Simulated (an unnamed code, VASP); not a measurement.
One calculation of GdN, two programs

The input POSCAR:

```
GdN
1.0
    3.3867809642      0.0000000000      0.0000000000
   -1.6933904821      2.9330383520      0.0000000000
    0.0000000000      0.0000000000      3.0801088260
Gd N
1 1
Direct
    0.0000000000      0.0000000000      0.0000000000
    0.6666666667      0.3333333333      0.5000000000
```

File INCAR.step1:

```
ALGO     = All            # electronic algorithm
EDIFF    = 1E-5           # SCF threshold, eV
ENCUT    = 880            # plane-wave cutoff, eV
GGA      = PE             # functional
GGA_COMPAT= F            
ISEARCH  = 1            
ISMEAR   = 0              # smearing method
KPAR     = 4            
LASPH    = T              # aspherical terms in the spheres
LCHARG   = F              # write CHGCAR
LMAXMIX  = 6              # l up to which the mixer works
LREAL    = F              # projectors in reciprocal space
LWAVE    = T              # write WAVECAR
NBANDS   = 18             # bands
NELM     = 300            # most SCF steps
PREC     = Accurate       # precision mode
SIGMA    = 0.05           # smearing width, eV
```

File INCAR.step2:

```
ALGO     = All            # electronic algorithm
EDIFF    = 1E-6           # SCF threshold, eV
ENCUT    = 880            # plane-wave cutoff, eV
GGA_COMPAT= F            
ISEARCH  = 1            
ISIF     = 2              # what is computed and relaxed
ISMEAR   = 0              # smearing method
ISTART   = 1            
KPAR     = 4            
LASPH    = T              # aspherical terms in the spheres
LCHARG   = F              # write CHGCAR
LMAXMIX  = 6              # l up to which the mixer works
LMIXTAU  = T            
LREAL    = F              # projectors in reciprocal space
LWAVE    = F              # write WAVECAR
METAGGA  = R2SCAN         # meta-GGA
NBANDS   = 18             # bands
NELM     = 300            # most SCF steps
PREC     = Accurate       # precision mode
SIGMA    = 0.05           # smearing width, eV
```

Contents of KPOINTS:

```
k-points
0
Gamma
  12 12 12
```

Input for the unnamed code:

```yaml
crystal:
  lattice:
    - [3.3867809642, 0.0, 0.0]
    - [-1.6933904821, 2.933038352, 0.0]
    - [0.0, 0.0, 3.080108826]
  atoms:
    - { symbol: Gd, position: [0.0, 0.0, 0.0] }
    - { symbol: "N", position: [0.6666666667, 0.3333333333, 0.5] }
basis:
  ecutwfc: 500
  ecutrho_ratio: 4
kpoints:
  mp_grid: { grid: [12, 12, 12] }
hamiltonian:
  xc: r2scan
scf:
  occupations: { method: gaussian, width: 0.05 }
output:
  forces: true
  stress: true
  eigenvalues: true
```

Alike in both runs: task single point; functional r2SCAN; k mesh 12 × 12 × 12; occupations gaussian, width 0.05 eV; no spin polarisation.

|  | VASP | unnamed code |
| --- | --- | --- |
| version | VASP 6.6.1 | unnamed code |
| potentials or method | VASP PAW PBE potentials, release 64 (Gd, N) | scalar-relativistic, plane waves, PAW |
| plane-wave cutoff (eV) | 880 | 500 |
| valence electrons in the cell | 23 | 23 |

|  | VASP | unnamed code | unnamed code less VASP |
| --- | --- | --- | --- |
| gap on the k mesh at the Fermi level (eV) | none | none | - |
| pressure (GPa) | -1.1 | -1.7 | -0.68 |
| traceless stress, the component that is largest in VASP (GPa) | 0.43 | -2.31 | -2.737 |

VASP's potentials were made for PBE, not for r2SCAN. A gap of «none» marks a metal or a gap that the smearing closes. The unnamed code's warnings: look outside group.

Spin-orbit coupling is off throughout.

Run times:

- unnamed code: 69 s of wall time on 2 threads of an AMD EPYC 7R43 (Zen 3), started by `dft run input.yaml --threads 2 --pin off --max-ram 2662MiB --backend cpu --events-out ev --progress --plain --runs-dir out`.

Each run was timed once on a host shared with other jobs, which can slow it. A time includes anything else that the run computed. The unnamed code was a development build. These times show the scale of the cost.
